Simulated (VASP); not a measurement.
# N (C2/c) in VASP: single point with PBEsol

Aim: the single point of N with PBEsol.

Program: VASP 6.6.1. These are calculated values, not measurements. Logs are shortened: lines on timing, memory, paths and dates and some standing lists are left out, and cuts for length are marked.

## 1. The cell of the first run

Symmetry: C2/c, No. 15, monoclinic system. The conventional cell has a = 4.109 Å, b = 6.342 Å, c = 5.938 Å, α = 90.00°, β = 97.45°, γ = 90.00°. Within 4.7 Å of N (site symmetry 2) lie 12 N at 3.56 to 4.11 Å.

## 2. Single point, PBEsol (strained and its atoms moved)

INCAR

```
SYSTEM = N
ALGO = Normal
EDIFF = 1E-6
ENCUT = 520
GGA = PS
ISIF = 2
ISMEAR = 0
LASPH = .TRUE.
LCHARG = .TRUE.
LELF = .TRUE.
LREAL = .FALSE.
LVHAR = .TRUE.
LWAVE = .FALSE.
NBANDS = 12
NELM = 80
PREC = Accurate
SIGMA = 0.1
```

KPOINTS

```
k-points
0
G
  10 10 6
  0 0 0
```

POSCAR

```
N
1.0
    3.7714399643      0.1904500066     -0.1257086171
   -1.7207854383      3.3613919565     -0.1257141486
   -0.2040296000     -0.3534000000      5.9235730000
N
2
Direct
    0.3381061358      0.6618938642      0.2500000000
    0.6618938642      0.3381061358      0.7500000000
```

Potentials or basis: VASP PAW PBE potentials, release 64 (N).

Command:

```bash
$ cat potpaw_PBE.64/N/POTCAR > POTCAR
$ mpirun -np 1 vasp_std > vasp.out
```

OUTCAR:

```text
SYSTEM = N
   EDIFF = 1E-6
   ENCUT = 520
   GGA = PS
   ISIF = 2
   ISMEAR = 0
   LASPH = .TRUE.
   LREAL = .FALSE.
   NELM = 80
   PREC = Accurate

 ion  position               nearest neighbor table
   1  0.338  0.662  0.250-
   2  0.662  0.338  0.750-

  LATTYP: Found a base centered monoclinic cell.
 ALAT       =     4.1090118913
 B/A-ratio  =     1.5434069953
 C/A-ratio  =     1.4450218680
 COS(beta)  =    -0.1296406581

  Lattice vectors:

 A1 = (   3.7714399643,   0.1904500066,  -0.1257086171)
 A2 = (  -1.7207854383,   3.3613919565,  -0.1257141486)
 A3 = (  -0.2040296000,  -0.3534000000,   5.9235730000)

Analysis of symmetry for initial positions (statically):
=====================================================================
 Subroutine PRICEL returns:
 Original cell was already a primitive cell.

 Routine SETGRP: Setting up the symmetry group for a
 base centered monoclinic supercell.

 Subroutine GETGRP returns: Found  4 space group operations
 (whereof  2 operations were pure point group operations)
 out of a pool of  4 trial point group operations.

The static configuration has the point symmetry S_2 .
 The point group associated with its full space group is C_2h.

Analysis of symmetry for dynamics (positions and initial velocities):
=====================================================================
 Subroutine PRICEL returns:
 Original cell was already a primitive cell.

 Routine SETGRP: Setting up the symmetry group for a
 base centered monoclinic supercell.

 Subroutine GETGRP returns: Found  4 space group operations
 (whereof  2 operations were pure point group operations)
 out of a pool of  4 trial point group operations.

The dynamic configuration has the point symmetry S_2 .
 The point group associated with its full space group is C_2h.

 Subroutine INISYM returns: Found  4 space group operations
 (whereof  2 operations are pure point group operations),
 and found     1 'primitive' translations

----------------------------------------------------------------------------------------

                                     Primitive cell

  volume of cell :      76.7108

  direct lattice vectors                    reciprocal lattice vectors
     3.771439964  0.190450007 -0.125708617     0.258985985  0.133212624  0.016867885
    -1.720785438  3.361391956 -0.125714149    -0.014127333  0.290894507  0.016868151
    -0.204029600 -0.353400000  5.923573000     0.005196317  0.009000569  0.169532984

  length of vectors
     3.778337368  3.778341231  5.937612039     0.291725674  0.291725436  0.169851242

  position of ions in fractional coordinates (direct lattice)
     0.338106136  0.661893864  0.250000000
     0.661893864  0.338106136  0.750000000

  ion indices of the primitive-cell ions
   primitive index   ion index
                 1           1
                 2           2

----------------------------------------------------------------------------------------

 KPOINTS: k-points

Automatic generation of k-mesh.
 Grid dimensions read from file:
 generate k-points for:   10   10    6

 Generating k-lattice:

  Cartesian coordinates                     Fractional coordinates (reciprocal lattice)
     0.025898598  0.013321262  0.001686789     0.100000000  0.000000000  0.000000000
    -0.001412733  0.029089451  0.001686815    -0.000000000  0.100000000  0.000000000
     0.000866053  0.001500095  0.028255497     0.000000000  0.000000000  0.166666667

  Length of vectors
     0.029172567  0.029172544  0.028308540

  Shift w.r.t. Gamma in fractional coordinates (k-lattice)
     0.000000000  0.000000000  0.000000000

 Subroutine IBZKPT returns following result:
 ===========================================

 Found    172 irreducible k-points:

 Following reciprocal coordinates:
            Coordinates               Weight
  0.000000  0.000000  0.000000      1.000000
  0.100000 -0.000000  0.000000      4.000000
  0.200000 -0.000000  0.000000      4.000000
  0.300000 -0.000000  0.000000      4.000000
  0.400000 -0.000000  0.000000      4.000000
  0.500000 -0.000000  0.000000      2.000000
[... 16 lines left out ...]
  0.300000  0.300000  0.000000      2.000000
  0.400000  0.300000  0.000000      4.000000
 [... further k-points ...]
   k-points           NKPTS =    172   k-points in BZ     NKDIM =    172   number of bands    NBANDS=     12
   number of dos      NEDOS =    301   number of ions     NIONS =      2
   total plane-waves  NPLWV =  37632
   dimension x,y,z NGX =    28 NGY =   28 NGZ =   48
   dimension x,y,z NGXF=    56 NGYF=   56 NGZF=   96
   ions per type =               2
   NGX,Y,Z   is equivalent  to a cutoff of  12.32, 12.32, 13.44 a.u.
   NGXF,Y,Z  is equivalent  to a cutoff of  24.64, 24.64, 26.88 a.u.
 SYSTEM =  N
   PREC   = accura    normal or accurate (medium, high low for compatibility)
   ISTART =      0    job   : 0-new  1-cont  2-samecut
   ICHARG =      2    charge: 1-file 2-atom 10-const
   ISPIN  =      1    spin polarized calculation?
   LNONCOLLINEAR =      F non collinear calculations
   LSORBIT =      F    spin-orbit coupling
   LASPH  =      T    aspherical Exc in radial PAW
   ENCUT  =  520.0 eV  38.22 Ry    6.18 a.u.   7.03  7.03 11.04*2*pi/ulx,y,z
   NELM   =     80;   NELMIN=  2; NELMDL= -5     # of ELM steps
   EDIFF  = 0.1E-05   stopping-criterion for ELM
   LREAL  =      F    real-space projection
   EDIFFG = 0.1E-04   stopping-criterion for IOM
   NSW    =      0    number of steps for IOM
   IBRION =     -1    ionic relax: 0-MD 1-quasi-New 2-CG
   NFREE  =      0    steps in history (QN), initial steepest desc. (CG)
   ISIF   =      2    stress and relaxation
   ISYM   =      2    0-nonsym 1-usesym 2-fastsym
   POTIM  = 0.5000    time-step for ionic-motion
   TEBEG  =    0.0;   TEEND  =   0.0 temperature during run
   PSTRESS=    0.0 pullay stress
   NELECT =      10.0000    total number of electrons
   NUPDOWN=      -1.0000    fix difference up-down
   EMIN   =  10.00;   EMAX   =-10.00  energy-range for DOS
   EFERMI =   0.00;   METHOD = LEGACY
   ISMEAR =     0;   SIGMA  =   0.10  broadening in eV -4-tet -1-fermi 0-gaus
   EFERMI_NEDOS =   21; number of points for ismear=-14 and -15
   IALGO  =     38    algorithm
   IMIX   =      4    mixing-type and parameters
     AMIX     =   0.40;   BMIX     =  1.00
     AMIX_MAG =   1.60;   BMIX_MAG =  1.00
  volume/ion in A,a.u.               =      38.36       258.84
  Fermi-wavevector in a.u.,A,eV,Ry     =   0.830085  1.568634  9.374977  0.689041
  Thomas-Fermi vector in A             =   1.942742
   LORBIT       =      0    0 simple, 1 ext, 2 COOP (PROOUT), +10 PAW based schemes
   GGA     = PS    functional components
   LHFCALC =     F    Hartree Fock is set to
   AEXX    =    0.0000 exact exchange contribution
   IVDW    =     0    specifies the selected vdW correction
   LEPSILON=     F    determine dielectric tensor
   LRPA    =     F    only Hartree local field effects (RPA)
 non-spin polarized calculation
 Gauss-broadening in eV      SIGMA  =   0.10
  energy-cutoff  :      520.00
  volume of cell :       76.71
 maximum number of plane-waves:      2088
   NGX = 15   NGY = 15   NGZ = 23

 number of electron      10.0000000 magnetization

 Free energy of the ion-electron system (eV)
  ---------------------------------------------------
  ext. energy  EPLUGINS =         0.00000000
  ---------------------------------------------------
  free energy    TOTEN  =        -1.64045671 eV

  energy without entropy =       -1.57699869  energy(sigma->0) =       -1.60872770

 E-fermi :  -5.1657     XC(G=0):  -5.6483

 val. band max:       -5.1673996680   @ k =   0.2000   0.2000   0.0000
 cond. band min:      -5.1643169671   @ k =   0.4000  -0.0000   0.3333
 fundamental gap:      0.0030827009
 Fermi energy:        -5.1657205812

 k-point     1 :       0.0000    0.0000    0.0000
  band No.  band energies     occupation
      1     -16.9180      2.00000
      2     -16.6326      2.00000
      3      -5.9234      2.00000
      4      -5.0022      0.02072
      5      -4.9507      0.00236
      6      -4.9064      0.00024
      7      -4.8057      0.00000
      8      -4.7193      0.00000
      9       1.4971      0.00000
     10       5.2264      0.00000
     11       5.8386      0.00000
     12      10.3610      0.00000

 k-point     2 :       0.1000   -0.0000    0.0000
  band No.  band energies     occupation
      1     -16.9021      2.00000
      2     -16.6284      2.00000
      3      -5.8888      2.00000
      4      -5.0622      0.14315
      5      -4.9836      0.01001
      6      -4.9568      0.00313
      7      -4.8282      0.00000
      8      -4.7344      0.00000
      9       1.6821      0.00000
     10       5.3502      0.00000
     11       5.8948      0.00000
     12       9.5260      0.00000

 k-point     3 :       0.2000   -0.0000    0.0000
  band No.  band energies     occupation
      1     -16.8588      2.00000
      2     -16.6188      2.00000
      3      -5.7927      2.00000
      4      -5.2564      1.80031
      5      -5.1204      0.52121
      6      -5.0236      0.04447
      7      -4.8521      0.00001
      8      -4.7729      0.00000
      9       2.1910      0.00000
     10       5.6058      0.00000
     11       6.1335      0.00000
     12       8.2284      0.00000
[... 286 lines left out ...]
 k-point    23 :       0.3000    0.3000    0.0000
  band No.  band energies     occupation
      1     -16.6782      2.00000
      2     -16.6181      2.00000
      3      -5.6111      2.00000
      4      -5.3976      1.99896
      5      -5.3684      1.99584
      6      -5.3636      1.99486
      7      -5.1078      0.41251
      8      -5.0591      0.13150
      9       4.6882      0.00000
     10       5.9919      0.00000
     11       6.0974      0.00000
     12       6.8083      0.00000

 k-point    24 :       0.4000    0.3000    0.0000
  band No.  band energies     occupation
      1     -16.6553      2.00000
      2     -16.6204      2.00000
      3      -5.6588      2.00000
      4      -5.4586      1.99997
      5      -5.3594      1.99385
      6      -5.3021      1.94626
      7      -5.1425      0.74280
      8      -5.0531      0.11120
      9       5.0426      0.00000
     10       5.6082      0.00000
     11       6.2505      0.00000
     12       6.8543      0.00000

 [... further k-points ...]

------------------------ aborting loop because EDIFF is reached ----------------------------------------

  FORCE on cell =-STRESS in cart. coord.  units (eV):
  Direction    XX          YY          ZZ          XY          YZ          ZX
  --------------------------------------------------------------------------------------
  -------------------------------------------------------------------------------------
  Total       -2.7525724     -2.3285177     -3.2488794      0.3672466     -0.3772835     -0.2178308
  in kB      -57.4900640    -48.6332839    -67.8559027      7.6702911     -7.8799217     -4.5496004
  external PRESSURE =     -57.9930835 kB  Pullay stress =       0.0000000 kB

 VOLUME and BASIS-vectors are now :
 -----------------------------------------------------------------------------
  energy-cutoff  :      520.00
  volume of cell :       76.71
      direct lattice vectors                 reciprocal lattice vectors
     3.771439964  0.190450007 -0.125708617     0.258985985  0.133212624  0.016867885
    -1.720785438  3.361391956 -0.125714149    -0.014127333  0.290894507  0.016868151
    -0.204029600 -0.353400000  5.923573000     0.005196317  0.009000569  0.169532984

 POSITION                                       TOTAL-FORCE (eV/Angst)
 -----------------------------------------------------------------------------------
      0.08516      2.20093      1.35518         0.080157     -0.046278      0.000000
      1.76146      0.99751      4.31697        -0.080157      0.046278     -0.000000
 -----------------------------------------------------------------------------------
    total drift:                                0.000000     -0.000000      0.000000

  FREE ENERGIE OF THE ION-ELECTRON SYSTEM (eV)
  ---------------------------------------------------
  free  energy   TOTEN  =        -1.6404567105 eV

  energy  without entropy=       -1.5769986941  energy(sigma->0) =       -1.60872770
```

Run time: 64 s. Hardware: 1 thread of Intel Xeon Platinum 8488C (Sapphire Rapids), shared host; peak memory 0.25 GiB.

Results:

```yaml
Free_energy: -1.6405 eV
Pressure: -5.8 GPa
Largest_force: 0.093 eV/Å
Band_gap_on_the_k_mesh: zero (bands 5 and 6 overlap by 0.41 eV)
```

Forces on the atoms (eV/Å):
```
N    0.080 -0.046  0.000
N   -0.080  0.046  0.000
```

Levels at points of the mesh, in eV from the Fermi level:
```tsv
k point	band 3	band 4	band 5	band 6	band 7	band 8
(0.00, 0.00, 0.00)	-0.76	0.16	0.22	0.26	0.36	0.45
(0.50, 0.00, 0.00)	-0.60	-0.39	-0.21	0.06	0.16	0.31
(0.50, 0.50, 0.00)	-0.60	-0.35	-0.23	-0.02	0.00	0.23
(0.00, 0.00, 0.50)	-0.21	-0.21	0.19	0.19	0.32	0.32
(0.50, 0.00, 0.50)	-0.67	-0.66	0.06	0.16	0.19	0.27
(0.50, 0.50, 0.50)	-0.66	-0.66	0.00	0.00	0.19	0.19
```

Caveat: the cell differs from its parent crystal (strained and its atoms moved); the cell stands under tension; the nearest neighbours stand farther apart than a usual bond; the PAW data sets were made with another functional, which shifts forces and pressure a little; this functional lacks dispersion, which binds layers or chains, so the pressure and a relaxed spacing across them are unreliable.
